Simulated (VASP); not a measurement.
# SiTe7 (P-43m) in VASP: relaxation of cell and atoms with PBE

Aim: the relaxation of cell and atoms of SiTe7 with PBE.

Program: VASP 6.6.1. These are calculated values, not measurements. Logs are shortened: lines on timing, memory, paths and dates and some standing lists are left out, and cuts for length are marked.

### Step 1. The cell of the first run

Symmetry: P-43m, No. 215, cubic system. Conventional cell: a = 6.260 Å, b = 6.260 Å, c = 6.260 Å, α = 90.00°, β = 90.00°, γ = 90.00°. Si (site symmetry -43m) has 4 Te at 2.49 Å within 3.3 Å. Within 3.3 Å of Te (site symmetry 3m) lie 1 Si at 2.49 Å and 3 Te at 2.79 Å. Te (site symmetry -42m) has 4 Te at 2.79 Å within 3.7 Å.

### Step 2. Relaxation of cell and atoms, PBE

The input, INCAR:

```
PREC     = Accurate       # precision mode
ENCUT    = 500            # plane-wave cutoff, eV
EDIFF    = 1E-7           # SCF threshold, eV
ISMEAR   = 0              # smearing method
SIGMA    = 0.2            # smearing width, eV
LREAL    = F              # projectors in reciprocal space
LASPH    = T              # aspherical terms in the spheres
NELM     = 120            # most SCF steps
ALGO     = Normal         # electronic algorithm
ISIF     = 3              # what is computed and relaxed
LWAVE    = F              # write WAVECAR
LCHARG   = F              # write CHGCAR
GGA      = PE             # functional
IBRION   = 2              # ionic algorithm
NSW      = 36             # ionic steps
EDIFFG   = -0.08          # ionic threshold
GGA_COMPAT= F            
NELMIN   = 4
```

The input, KPOINTS:

```
regular mesh
0
Gamma
  3 3 3
```

The input, POSCAR:

```
SiTe7
1.0
    6.2600000000      0.0000000000      0.0000000000
    0.0000000000      6.2600000000      0.0000000000
    0.0000000000      0.0000000000      6.2600000000
Si Te
1 7
Direct
    0.0000000000      0.0000000000      0.0000000000
    0.2300000000      0.7700000000      0.7700000000
    0.7700000000      0.7700000000      0.2300000000
    0.7700000000      0.2300000000      0.7700000000
    0.2300000000      0.2300000000      0.2300000000
    0.5000000000      0.0000000000      0.5000000000
    0.0000000000      0.5000000000      0.5000000000
    0.5000000000      0.5000000000      0.0000000000
```

Potentials or basis: VASP PAW PBE potentials, release 64 (Si, Te).

Started as:

```
> cat potpaw_PBE.64/Si/POTCAR potpaw_PBE.64/Te/POTCAR > POTCAR
> mpirun -np 1 vasp_std > vasp.out
```

OUTCAR:

```text
PREC = Accurate
   ENCUT = 500
   EDIFF = 1E-7
   ISMEAR = 0
   LREAL = F
   LASPH = T
   NELM = 120
   ISIF = 3
   GGA = PE
   IBRION = 2
   NSW = 36
   EDIFFG = -0.08
   NELMIN = 4

 ion  position               nearest neighbor table
   1  0.000  0.000  0.000-   2 2.49   3 2.49   4 2.49   5 2.49
   2  0.230  0.770  0.770-   1 2.49   6 2.79   7 2.79   8 2.79
   3  0.770  0.770  0.230-   1 2.49   6 2.79   7 2.79   8 2.79
   4  0.770  0.230  0.770-   1 2.49   6 2.79   7 2.79   8 2.79
   5  0.230  0.230  0.230-   1 2.49   6 2.79   7 2.79   8 2.79
   6  0.500  0.000  0.500-   2 2.79   3 2.79   4 2.79   5 2.79
   7  0.000  0.500  0.500-   2 2.79   3 2.79   4 2.79   5 2.79
   8  0.500  0.500  0.000-   2 2.79   3 2.79   4 2.79   5 2.79

  LATTYP: Found a simple cubic cell.
 ALAT       =     6.2600000000

  Lattice vectors:

 A1 = (   6.2600000000,   0.0000000000,   0.0000000000)
 A2 = (   0.0000000000,   6.2600000000,   0.0000000000)
 A3 = (   0.0000000000,   0.0000000000,   6.2600000000)

Analysis of symmetry for initial positions (statically):
=====================================================================
 Subroutine PRICEL returns:
 Original cell was already a primitive cell.

 Routine SETGRP: Setting up the symmetry group for a
 simple cubic supercell.

 Subroutine GETGRP returns: Found 24 space group operations
 (whereof 24 operations were pure point group operations)
 out of a pool of 48 trial point group operations.

The static configuration has the point symmetry T_d .

Analysis of symmetry for dynamics (positions and initial velocities):
=====================================================================
 Subroutine PRICEL returns:
 Original cell was already a primitive cell.

 Routine SETGRP: Setting up the symmetry group for a
 simple cubic supercell.

 Subroutine GETGRP returns: Found 24 space group operations
 (whereof 24 operations were pure point group operations)
 out of a pool of 48 trial point group operations.

The dynamic configuration has the point symmetry T_d .

 Subroutine INISYM returns: Found 24 space group operations
 (whereof 24 operations are pure point group operations),
 and found     1 'primitive' translations

----------------------------------------------------------------------------------------

                                     Primitive cell

  volume of cell :     245.3144

  direct lattice vectors                    reciprocal lattice vectors
     6.260000000  0.000000000  0.000000000     0.159744409  0.000000000  0.000000000
     0.000000000  6.260000000  0.000000000     0.000000000  0.159744409  0.000000000
     0.000000000  0.000000000  6.260000000     0.000000000  0.000000000  0.159744409

  length of vectors
[... 62 lines left out ...]
   NGXF,Y,Z  is equivalent  to a cutoff of  25.49, 25.49, 25.49 a.u.
 SYSTEM =  unknown system
   PREC   = accura    normal or accurate (medium, high low for compatibility)
   ISTART =      0    job   : 0-new  1-cont  2-samecut
   ICHARG =      2    charge: 1-file 2-atom 10-const
   ISPIN  =      1    spin polarized calculation?
   LNONCOLLINEAR =      F non collinear calculations
   LSORBIT =      F    spin-orbit coupling
   LASPH  =      T    aspherical Exc in radial PAW
   ENCUT  =  500.0 eV  36.75 Ry    6.06 a.u.  11.41 11.41 11.41*2*pi/ulx,y,z
   NELM   =    120;   NELMIN=  4; NELMDL= -5     # of ELM steps
   EDIFF  = 0.1E-06   stopping-criterion for ELM
   LREAL  =      F    real-space projection
   EDIFFG = -.8E-01   stopping-criterion for IOM
   NSW    =     36    number of steps for IOM
   IBRION =      2    ionic relax: 0-MD 1-quasi-New 2-CG
   NFREE  =      1    steps in history (QN), initial steepest desc. (CG)
   ISIF   =      3    stress and relaxation
   ISYM   =      2    0-nonsym 1-usesym 2-fastsym
   POTIM  = 0.5000    time-step for ionic-motion
   TEBEG  =    0.0;   TEEND  =   0.0 temperature during run
   PSTRESS=    0.0 pullay stress
   NELECT =      46.0000    total number of electrons
   NUPDOWN=      -1.0000    fix difference up-down
   EMIN   =  10.00;   EMAX   =-10.00  energy-range for DOS
   EFERMI =   0.00;   METHOD = LEGACY
   ISMEAR =     0;   SIGMA  =   0.20  broadening in eV -4-tet -1-fermi 0-gaus
   EFERMI_NEDOS =   21; number of points for ismear=-14 and -15
   IALGO  =     38    algorithm
   IMIX   =      4    mixing-type and parameters
     AMIX     =   0.40;   BMIX     =  1.00
     AMIX_MAG =   1.60;   BMIX_MAG =  1.00
  volume/ion in A,a.u.               =      30.66       206.93
  Fermi-wavevector in a.u.,A,eV,Ry     =   0.937029  1.770728 11.946237  0.878024
  Thomas-Fermi vector in A             =   2.064099
   LORBIT       =      0    0 simple, 1 ext, 2 COOP (PROOUT), +10 PAW based schemes
   GGA     = PE    functional components
   LHFCALC =     F    Hartree Fock is set to
   AEXX    =    0.0000 exact exchange contribution
   IVDW    =     0    specifies the selected vdW correction
   LEPSILON=     F    determine dielectric tensor
   LRPA    =     F    only Hartree local field effects (RPA)
 conjugate gradient relaxation of ions
 non-spin polarized calculation
 Gauss-broadening in eV      SIGMA  =   0.20
  energy-cutoff  :      500.00
  volume of cell :      245.31
 maximum number of plane-waves:      6254
 NGX is ok and might be reduce to    48

--------------------------------------- Ionic step        1  -------------------------------------------

 number of electron      45.9999994 magnetization

 Free energy of the ion-electron system (eV)
  ---------------------------------------------------
  ext. energy  EPLUGINS =         0.00000000
  ---------------------------------------------------
  free energy    TOTEN  =       -19.93195756 eV

  energy without entropy =      -19.79731637  energy(sigma->0) =      -19.86463696

 E-fermi :   6.9871     XC(G=0):  -9.1571

 val. band max:        6.9453126249   @ k =   0.3333   0.3333   0.0000
 cond. band min:       7.2088870631   @ k =   0.3333   0.3333   0.3333
 fundamental gap:      0.2635744382
 Fermi energy:         6.9871049781

 k-point     1 :       0.0000    0.0000    0.0000
  band No.  band energies     occupation
      1      -8.0559      2.00000
      2      -5.5185      2.00000
      3      -5.5185      2.00000
      4      -5.5185      2.00000
      5      -5.3840      2.00000
      6      -5.3840      2.00000
[... 364 lines left out ...]
--------------------------------------- Ionic step        7  -------------------------------------------

 number of electron      45.9999995 magnetization

 Free energy of the ion-electron system (eV)
  ---------------------------------------------------
  ext. energy  EPLUGINS =         0.00000000
  ---------------------------------------------------
  free energy    TOTEN  =       -24.56120164 eV

  energy without entropy =      -24.39198102  energy(sigma->0) =      -24.47659133

 E-fermi :   3.4591     XC(G=0):  -7.7755

 val. band max:        3.4508008467   @ k =   0.3333   0.3333   0.0000
 cond. band min:       3.6035421596   @ k =   0.3333   0.0000   0.0000
 fundamental gap:      0.1527413129
 Fermi energy:         3.4591165210

 k-point     1 :       0.0000    0.0000    0.0000
  band No.  band energies     occupation
      1      -9.4067      2.00000
      2      -7.8806      2.00000
      3      -7.8806      2.00000
      4      -7.8806      2.00000
      5      -7.3635      2.00000
      6      -7.3635      2.00000
[... 148 lines left out ...]
  FREE ENERGIE OF THE ION-ELECTRON SYSTEM (eV)
  ---------------------------------------------------
  free  energy   TOTEN  =       -24.5612016396 eV

  energy  without entropy=      -24.3919810227  energy(sigma->0) =      -24.47659133

 reached required accuracy - stopping structural energy minimisation
```

OSZICAR:

```text
N       E                     dE             d eps       ncg     rms          rms(c)
DAV:   1     0.238224888221E+03    0.23822E+03   -0.16678E+04   224   0.128E+03
DAV:   2     0.240521305247E+01   -0.23582E+03   -0.23016E+03   292   0.194E+02
DAV:   3    -0.193952091493E+02   -0.21800E+02   -0.21041E+02   272   0.595E+01
[... 100 lines left out ...]
DAV:   7    -0.245611992887E+02   -0.35221E-05   -0.65917E-06   312   0.104E-02    0.445E-02
DAV:   8    -0.245612001995E+02   -0.91080E-06   -0.52251E-07   236   0.338E-03    0.307E-02
DAV:   9    -0.245612012555E+02   -0.10560E-05   -0.42335E-07   184   0.279E-03    0.111E-02
DAV:  10    -0.245612016764E+02   -0.42090E-06   -0.24351E-07   160   0.197E-03    0.115E-03
DAV:  11    -0.245612016396E+02    0.36842E-07   -0.24591E-08   112   0.705E-04
   7 F= -.24561202E+02 E0= -.24476591E+02  d E =-.298461E-02
```

Wall time 6.1 min (1 thread of Intel Xeon 8481C, shared host); peak memory 0.33 GiB.

What came out:

| Item | Value |
| --- | --- |
| Free energy | -24.5612 eV |
| Relaxed volume | 42.15 Å³/atom |
| Relaxed cell | a = 6.960 Å, b = 6.960 Å, c = 6.960 Å, α = 90.00°, β = 90.00°, γ = 90.00° |
| Space group after relaxing (to 0.1 Å) | P-43m (No. 215) |
| Energy gained by relaxing | 578.7 meV/atom |
| Ionic steps | 7 |
| Pressure after relaxing | -0.1 GPa |
| Largest force after relaxing | 0.007 eV/Å |
| Band gap on the k mesh | zero (bands 23 and 24 overlap by 0.52 eV) |

Forces on the atoms (eV/Å):
```
Si   0.000  0.000  0.000
Te   0.004 -0.004 -0.004
Te  -0.004 -0.004  0.004
Te  -0.004  0.004 -0.004
Te   0.004  0.004  0.004
Te   0.000  0.000  0.000
Te   0.000  0.000  0.000
Te   0.000  0.000  0.000
```

Step by step:
```
step  energy change (eV)  largest force (eV/Å)  pressure (GPa)  volume (Å³)
   1              0.0000                2.0132           18.60       245.31
   2             -3.6740                0.6795           -3.43       394.61
   3             -4.3155                0.9461           -0.22       337.07
   4             -4.3163                0.9332           -0.40       339.10
   5             -4.4669                0.7344           -0.27       336.95
   6             -4.6263                0.0168            0.31       332.15
   7             -4.6292                0.0071           -0.12       337.16
```

Final structure:
```
Si Te
1.0
     6.96007    0.00000    0.00000
     0.00000    6.96007    0.00000
     0.00000    0.00000    6.96007
Si Te
1 7
Direct
  0.00000 0.00000 0.00000
  0.21141 0.78859 0.78859
  0.78859 0.78859 0.21141
  0.78859 0.21141 0.78859
  0.21141 0.21141 0.21141
  0.50000 0.00000 0.50000
  0.00000 0.50000 0.50000
  0.50000 0.50000 0.00000
```

Caveat: the volume moved by over 15 % at a fixed basis, so the end points are rough; spin-orbit coupling is left out, which moves the levels of the heavy elements.

The gap in the log of VASP goes by the Fermi energy; the results here count the filled bands.